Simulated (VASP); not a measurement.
Wanted: the native input for a VASP 6.6.1 run.

```yaml
Task: single point
Functional: LDA
Potentials_or_basis: VASP PAW LDA potentials, release 64 (B, As_d)
Cutoff: 560 eV
k_mesh: 4 × 4 × 4
Occupations: gaussian, width 0.01 eV
Spin: no spin polarisation
Dipole_correction: no
Further_INCAR_settings: ALGO = Normal; EDIFF = 1e-06; NBANDS = 16
```

The structure of BAs lies in POSCAR:

```
BAs
1.0
    0.0000000000      2.3693116970      2.3693116970
    2.3693116970      0.0000000000      2.3693116970
    2.3693116970      2.3693116970      0.0000000000
B As
1 1
Direct
    0.0000000000      0.0000000000      0.0000000000
    0.2500000000      0.2500000000      0.2500000000
```

One way to write it, as run:

INCAR

```
ALGO = Normal
EDIFF = 1E-6
ENCUT = 560
GGA_COMPAT = F
ISIF = 2
ISMEAR = 0
LASPH = T
LCHARG = F
LREAL = F
LWAVE = F
NBANDS = 16
NELM = 120
PREC = Accurate
SIGMA = 0.01
```

KPOINTS

```
k-points
0
Gamma
  4 4 4
```

Potentials or basis: VASP PAW LDA potentials, release 64 (B, As_d).

Command:

```bash
$ cat potpaw_LDA.64/B/POTCAR potpaw_LDA.64/As_d/POTCAR > POTCAR
$ mpirun -np 1 vasp_std > vasp.out
```

Results of the run:

```yaml
Pressure: 1.1 GPa
Band_gap_on_the_k_mesh: 1.29 eV (least direct gap 3.26 eV)
```

Caveat: the k points lie up to 0.57 Å⁻¹ apart.

It took 5 s on 1 thread of Intel(R) Xeon(R) Platinum 8259CL CPU @ 2.50GHz (Skylake/Cascade Lake), with other jobs on the host, peak memory 0.13 GiB.
